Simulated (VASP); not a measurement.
# AlN in VASP: single point with PBE

Aim: the single point of AlN with PBE.

All numbers are computed with VASP 6.6.1; they aren't measurements. Logs are shortened: lines on timing, memory, paths and dates and some standing lists are left out, and cuts for length are marked.

### 1 The cell of the first run

The cell holds a slab with vacuum, 26 atoms: a = 3.113 Å, b = 4.403 Å, c = 32.678 Å, α = 90.00°, β = 90.00°, γ = 90.00°.

### 2 Single point, PBE

File INCAR:

```
SYSTEM = AlN
PREC     = Accurate       ! precision mode
ENCUT    = 520            ! plane-wave cutoff, eV
EDIFF    = 1E-6           ! SCF threshold, eV
ISMEAR   = 0              ! smearing method
SIGMA    = 0.03           ! smearing width, eV
LREAL    = .FALSE.        ! projectors in reciprocal space
LASPH    = .TRUE.         ! aspherical terms in the spheres
NELM     = 120            ! most SCF steps
ALGO     = Normal         ! electronic algorithm
ISIF     = 2              ! what is computed and relaxed
LWAVE    = .FALSE.        ! write WAVECAR
LCHARG   = .FALSE.        ! write CHGCAR
LDIPOL   = .TRUE.       
IDIPOL   = 3            
DIPOL    = 0.5 0.5 0.500
GGA      = PE             ! functional
NBANDS   = 71             ! bands
GGA_COMPAT= .FALSE.      
NELMDL   = -8
```

File KPOINTS:

```
Automatic mesh
0
G
  5 4 1
  0 0 0
```

File POSCAR:

```
AlN
1.0
    3.1130547305      0.0000000000      0.0000000000
    0.0000000000      4.4025242226      0.0000000000
    0.0000000000      0.0000000000     32.6783623569
Al N
13 13
Direct
    0.0000000000      0.0410089061      0.2204688738
    0.5000000000      0.4981448928      0.2603852622
    0.0000000000     -0.0018530472      0.3098536699
    0.5000000000      0.4970156027      0.3569807541
    0.0000000000     -0.0024581541      0.4047665350
    0.5000000000      0.4974161996      0.4523587003
    0.0000000000     -0.0025461121      0.4999995170
    0.5000000000      0.4974161433      0.5476403458
    0.0000000000     -0.0024582648      0.5952325036
    0.5000000000      0.4970153920      0.6430182888
    0.0000000000     -0.0018533167      0.6901453723
    0.5000000000      0.4981444420      0.7396138175
    0.0000000000      0.0410084909      0.7795302196
    0.5000000000      0.2388216497      0.2146572843
    0.0000000000      0.7441149160      0.2615596192
    0.5000000000      0.2485116629      0.3093323243
    0.0000000000      0.7470764232      0.3571316651
    0.5000000000      0.2474129814      0.4047294369
    0.0000000000      0.7473597108      0.4523703705
    0.5000000000      0.2474054453      0.4999995212
    0.0000000000      0.7473596576      0.5476286649
    0.5000000000      0.2474128588      0.5952696083
    0.0000000000      0.7470762211      0.6428673709
    0.5000000000      0.2485114441      0.6906667051
    0.0000000000      0.7441145829      0.7384394418
    0.5000000000      0.2388212719      0.7853418242
```

Potentials or basis: VASP PAW PBE potentials, release 64 (Al, N).

The run is started by

```
> cat potpaw_PBE.64/Al/POTCAR potpaw_PBE.64/N/POTCAR > POTCAR
> mpirun -np 1 vasp_std > vasp.out
```

OUTCAR:

```text
SYSTEM = AlN
   PREC = Accurate
   ENCUT = 520
   EDIFF = 1E-6
   ISMEAR = 0
   LREAL = .FALSE.
   LASPH = .TRUE.
   NELM = 120
   ISIF = 2
   GGA = PE
   NELMDL = -8

 ion  position               nearest neighbor table
   1  0.000  0.041  0.220-  14 1.79  14 1.79  15 1.87   2 2.86   2 2.86   3 2.93   2 3.14   2 3.14

   2  0.500  0.498  0.260-  14 1.88  15 1.90  15 1.90  16 1.94   1 2.86   1 2.86   1 3.14   1 3.14
                             3 3.14   3 3.14   3 3.14   3 3.14   4 3.16
   3  0.000  0.998  0.310-  17 1.90  16 1.91  16 1.91  15 1.93   1 2.93   4 3.10   4 3.10   5 3.10
                             4 3.11   4 3.11   2 3.14   2 3.14   2 3.14   2 3.14
   4  0.500  0.497  0.357-  16 1.90  17 1.91  17 1.91  18 1.91   3 3.10   3 3.10   3 3.11   3 3.11
                             5 3.11   5 3.11   6 3.12   5 3.12   5 3.12   2 3.16
   5  0.000  0.998  0.405-  18 1.91  18 1.91  19 1.91  17 1.91   3 3.10   6 3.11   6 3.11   7 3.11
                             6 3.11   6 3.11   4 3.11   4 3.11   4 3.12   4 3.12
   6  0.500  0.497  0.452-  19 1.91  19 1.91  18 1.91  20 1.91   5 3.11   5 3.11   5 3.11   5 3.11
                             7 3.11   7 3.11   7 3.11   7 3.11   8 3.11   4 3.12
   7  0.000  0.997  0.500-  20 1.91  20 1.91  19 1.91  21 1.91   5 3.11   9 3.11   6 3.11   6 3.11
                             8 3.11   8 3.11   6 3.11   6 3.11   8 3.11   8 3.11
   8  0.500  0.497  0.548-  21 1.91  21 1.91  22 1.91  20 1.91   9 3.11   9 3.11   9 3.11   9 3.11
                             7 3.11   7 3.11   7 3.11   7 3.11   6 3.11  10 3.12
   9  0.000  0.998  0.595-  22 1.91  22 1.91  21 1.91  23 1.91  11 3.10   8 3.11   8 3.11   7 3.11
                             8 3.11   8 3.11  10 3.11  10 3.11  10 3.12  10 3.12
  10  0.500  0.497  0.643-  24 1.90  23 1.91  23 1.91  22 1.91  11 3.10  11 3.10  11 3.11  11 3.11
                             9 3.11   9 3.11   8 3.12   9 3.12   9 3.12  12 3.16
  11  0.000  0.998  0.690-  23 1.90  24 1.91  24 1.91  25 1.93  13 2.93  10 3.10  10 3.10   9 3.10
                            10 3.11  10 3.11  12 3.14  12 3.14  12 3.14  12 3.14
  12  0.500  0.498  0.740-  26 1.88  25 1.90  25 1.90  24 1.94  13 2.86  13 2.86  13 3.14  13 3.14
                            11 3.14  11 3.14  11 3.14  11 3.14  10 3.16
  13  0.000  0.041  0.780-  26 1.79  26 1.79  25 1.87  12 2.86  12 2.86  11 2.93  12 3.14  12 3.14

  14  0.500  0.239  0.215-   1 1.79   1 1.79   2 1.88
  15  0.000  0.744  0.262-   1 1.87   2 1.90   2 1.90   3 1.93
  16  0.500  0.249  0.309-   4 1.90   3 1.91   3 1.91   2 1.94
  17  0.000  0.747  0.357-   3 1.90   4 1.91   4 1.91   5 1.91
  18  0.500  0.247  0.405-   5 1.91   5 1.91   6 1.91   4 1.91
  19  0.000  0.747  0.452-   5 1.91   6 1.91   6 1.91   7 1.91
  20  0.500  0.247  0.500-   7 1.91   7 1.91   8 1.91   6 1.91
  21  0.000  0.747  0.548-   9 1.91   8 1.91   8 1.91   7 1.91
  22  0.500  0.247  0.595-   9 1.91   9 1.91   8 1.91  10 1.91
  23  0.000  0.747  0.643-  11 1.90  10 1.91  10 1.91   9 1.91
  24  0.500  0.249  0.691-  10 1.90  11 1.91  11 1.91  12 1.94
  25  0.000  0.744  0.738-  13 1.87  12 1.90  12 1.90  11 1.93
  26  0.500  0.239  0.785-  13 1.79  13 1.79  12 1.88

  LATTYP: Found a simple orthorhombic cell.
 ALAT       =     3.1130547305
 B/A-ratio  =     1.4142135631
 C/A-ratio  =    10.4972013620

  Lattice vectors:

 A1 = (   3.1130547305,   0.0000000000,   0.0000000000)
 A2 = (   0.0000000000,   4.4025242226,   0.0000000000)
 A3 = (   0.0000000000,   0.0000000000,  32.6783623569)

Analysis of symmetry for initial positions (statically):
=====================================================================
 Subroutine PRICEL returns:
 Original cell was already a primitive cell.

 Routine SETGRP: Setting up the symmetry group for a
 simple orthorhombic supercell.

 Subroutine GETGRP returns: Found  4 space group operations
 (whereof  4 operations were pure point group operations)
 out of a pool of  8 trial point group operations.

The static configuration has the point symmetry C_2v.

Analysis of symmetry for dynamics (positions and initial velocities):
=====================================================================
 Subroutine PRICEL returns:
 Original cell was already a primitive cell.

 Routine SETGRP: Setting up the symmetry group for a
 simple orthorhombic supercell.

 Subroutine GETGRP returns: Found  4 space group operations
 (whereof  4 operations were pure point group operations)
 out of a pool of  8 trial point group operations.

The dynamic configuration has the point symmetry C_2v.

 Subroutine INISYM returns: Found  4 space group operations
 (whereof  4 operations are pure point group operations),
 and found     1 'primitive' translations

----------------------------------------------------------------------------------------

[... 89 lines left out ...]

 Subroutine IBZKPT returns following result:
 ===========================================

 Found      9 irreducible k-points:

 Following reciprocal coordinates:
            Coordinates               Weight
  0.000000  0.000000  0.000000      1.000000
  0.200000  0.000000  0.000000      2.000000
  0.400000  0.000000  0.000000      2.000000
  0.000000  0.250000  0.000000      2.000000
  0.200000  0.250000  0.000000      4.000000
  0.400000  0.250000  0.000000      4.000000
  0.000000  0.500000  0.000000      1.000000
  0.200000  0.500000  0.000000      2.000000
  0.400000  0.500000  0.000000      2.000000
   k-points           NKPTS =      9   k-points in BZ     NKDIM =      9   number of bands    NBANDS=     71
   number of dos      NEDOS =    301   number of ions     NIONS =     26
   total plane-waves  NPLWV = 216000
   dimension x,y,z NGX =    24 NGY =   36 NGZ =  250
   dimension x,y,z NGXF=    48 NGYF=   72 NGZF=  500
   ions per type =              13  13
   NGX,Y,Z   is equivalent  to a cutoff of  12.82, 13.59, 12.72 a.u.
   NGXF,Y,Z  is equivalent  to a cutoff of  25.63, 27.19, 25.44 a.u.
 SYSTEM =  AlN
   PREC   = accura    normal or accurate (medium, high low for compatibility)
   ISTART =      0    job   : 0-new  1-cont  2-samecut
   ICHARG =      2    charge: 1-file 2-atom 10-const
   ISPIN  =      1    spin polarized calculation?
   LNONCOLLINEAR =      F non collinear calculations
   LSORBIT =      F    spin-orbit coupling
   LASPH  =      T    aspherical Exc in radial PAW
   ENCUT  =  520.0 eV  38.22 Ry    6.18 a.u.   5.79  8.19 60.76*2*pi/ulx,y,z
   NELM   =    120;   NELMIN=  2; NELMDL= -8     # of ELM steps
   EDIFF  = 0.1E-05   stopping-criterion for ELM
   LREAL  =      F    real-space projection
   EDIFFG = 0.1E-04   stopping-criterion for IOM
   NSW    =      0    number of steps for IOM
   IBRION =     -1    ionic relax: 0-MD 1-quasi-New 2-CG
   NFREE  =      0    steps in history (QN), initial steepest desc. (CG)
   ISIF   =      2    stress and relaxation
   ISYM   =      2    0-nonsym 1-usesym 2-fastsym
   POTIM  = 0.5000    time-step for ionic-motion
   TEBEG  =    0.0;   TEEND  =   0.0 temperature during run
   PSTRESS=    0.0 pullay stress
   NELECT =     104.0000    total number of electrons
   NUPDOWN=      -1.0000    fix difference up-down
   EMIN   =  10.00;   EMAX   =-10.00  energy-range for DOS
   EFERMI =   0.00;   METHOD = LEGACY
   ISMEAR =     0;   SIGMA  =   0.03  broadening in eV -4-tet -1-fermi 0-gaus
   EFERMI_NEDOS =   21; number of points for ismear=-14 and -15
   IALGO  =     38    algorithm
   IMIX   =      4    mixing-type and parameters
     AMIX     =   0.40;   BMIX     =  1.00
     AMIX_MAG =   1.60;   BMIX_MAG =  1.00
  volume/ion in A,a.u.               =      17.23       116.24
  Fermi-wavevector in a.u.,A,eV,Ry     =   1.006243  1.901524 13.776248  1.012526
  Thomas-Fermi vector in A             =   2.138973
   LORBIT       =      0    0 simple, 1 ext, 2 COOP (PROOUT), +10 PAW based schemes
   GGA     = PE    functional components
   LHFCALC =     F    Hartree Fock is set to
   AEXX    =    0.0000 exact exchange contribution
   IVDW    =     0    specifies the selected vdW correction
   LEPSILON=     F    determine dielectric tensor
   LRPA    =     F    only Hartree local field effects (RPA)
 non-spin polarized calculation
 Gauss-broadening in eV      SIGMA  =   0.03
  energy-cutoff  :      520.00
  volume of cell :      447.87
 maximum number of plane-waves:     12091
 NGX is ok and might be reduce to    24
   NGX = 11   NGY = 17   NGZ =121

 number of electron     103.9999993 magnetization

 dipolmoment           0.000000      0.000000      0.001566 electrons x Angstroem

 Free energy of the ion-electron system (eV)
  ---------------------------------------------------
  ext. energy  EPLUGINS =         0.00000000
  ---------------------------------------------------
  free energy    TOTEN  =      -189.17698957 eV

  energy without entropy =     -189.17698957  energy(sigma->0) =     -189.17698957

 E-fermi :   1.9100     XC(G=0):  -7.1786

 val. band max:        1.7327134899   @ k =   0.4000   0.5000   0.0000
 cond. band min:       4.4831840513   @ k =   0.0000   0.0000   0.0000
 fundamental gap:      2.7504705614
 Fermi energy:         1.9099926958

 k-point     1 :       0.0000    0.0000    0.0000
  band No.  band energies     occupation
      1     -13.6099      2.00000
      2     -13.4586      2.00000
      3     -13.2221      2.00000
      4     -12.9092      2.00000
      5     -12.5243      2.00000
      6     -12.0864      2.00000
[... 592 lines left out ...]
     63       8.7126      0.00000
     64       8.8195      0.00000
 [bands above 64 left out]

------------------------ aborting loop because EDIFF is reached ----------------------------------------

 vacuum level on the upper side and lower side of the slab       (xc-potential included)        -0.130        -0.151

  FORCE on cell =-STRESS in cart. coord.  units (eV):
  Direction    XX          YY          ZZ          XY          YZ          ZX
  --------------------------------------------------------------------------------------
  -------------------------------------------------------------------------------------
  Total        2.6617366     -0.1022187     -0.2446605      0.0000000      0.0000000      0.0000000
  in kB        9.5219712     -0.3656723     -0.8752369      0.0000000      0.0000000      0.0000000
  external PRESSURE =       2.7603540 kB  Pullay stress =       0.0000000 kB

 VOLUME and BASIS-vectors are now :
 -----------------------------------------------------------------------------
  energy-cutoff  :      520.00
  volume of cell :      447.87
      direct lattice vectors                 reciprocal lattice vectors
     3.113054731  0.000000000  0.000000000     0.321227889  0.000000000  0.000000000
     0.000000000  4.402524223  0.000000000     0.000000000  0.227142419  0.000000000
     0.000000000  0.000000000 32.678362357     0.000000000  0.000000000  0.030601289

 POSITION                                       TOTAL-FORCE (eV/Angst)
 -----------------------------------------------------------------------------------
      0.00000      0.18054      7.20456        -0.000000      0.016525     -0.002483
      1.55653      2.19309      8.50896         0.000000     -0.012104     -0.029658
      0.00000      4.39437     10.12551        -0.000000      0.000402     -0.016209
      1.55653      2.18812     11.66555        -0.000000     -0.003565     -0.011529
      0.00000      4.39170     13.22711        -0.000000     -0.001391     -0.002206
      1.55653      2.18989     14.78234        -0.000000     -0.000011     -0.000291
[... 18 lines left out ...]
      0.00000      3.27598     24.13099         0.000000     -0.007051     -0.017417
      1.55653      1.05142     25.66368         0.000000      0.000103     -0.001545
 -----------------------------------------------------------------------------------
    total drift:                                0.000000      0.002228      0.240424

  FREE ENERGIE OF THE ION-ELECTRON SYSTEM (eV)
  ---------------------------------------------------
  free  energy   TOTEN  =      -189.1769895688 eV

  energy  without entropy=     -189.1769895688  energy(sigma->0) =     -189.17698957

 vacuum level on the upper side and lower side of the slab         7.284         7.263
```

Wall time 21 min (1 thread of Oxide Virtual Turin-like, shared host); peak memory 0.56 GiB.

Results:

* Free energy: -189.1770 eV
* Largest force: 0.041 eV/Å
* Band gap on the k mesh: 2.75 eV (least direct gap 3.02 eV)

Forces in eV/Å, atoms in the order of the input:
```
Al   0.000  0.017 -0.002
Al   0.000 -0.012 -0.030
Al   0.000  0.000 -0.016
Al   0.000 -0.004 -0.012
Al   0.000 -0.001 -0.002
Al   0.000  0.000  0.000
Al   0.000  0.000  0.000
Al   0.000  0.000  0.000
Al   0.000 -0.001  0.002
Al   0.000 -0.004  0.012
Al   0.000  0.000  0.016
Al   0.000 -0.012  0.030
Al   0.000  0.017  0.002
N    0.000  0.000  0.002
N    0.000 -0.007  0.017
N    0.000  0.004  0.041
N    0.000  0.001  0.012
N    0.000  0.001  0.002
N    0.000  0.001  0.000
N    0.000 -0.001  0.000
N    0.000  0.001  0.000
N    0.000  0.001 -0.002
N    0.000  0.001 -0.012
N    0.000  0.004 -0.041
N    0.000 -0.007 -0.017
N    0.000  0.000 -0.002
```
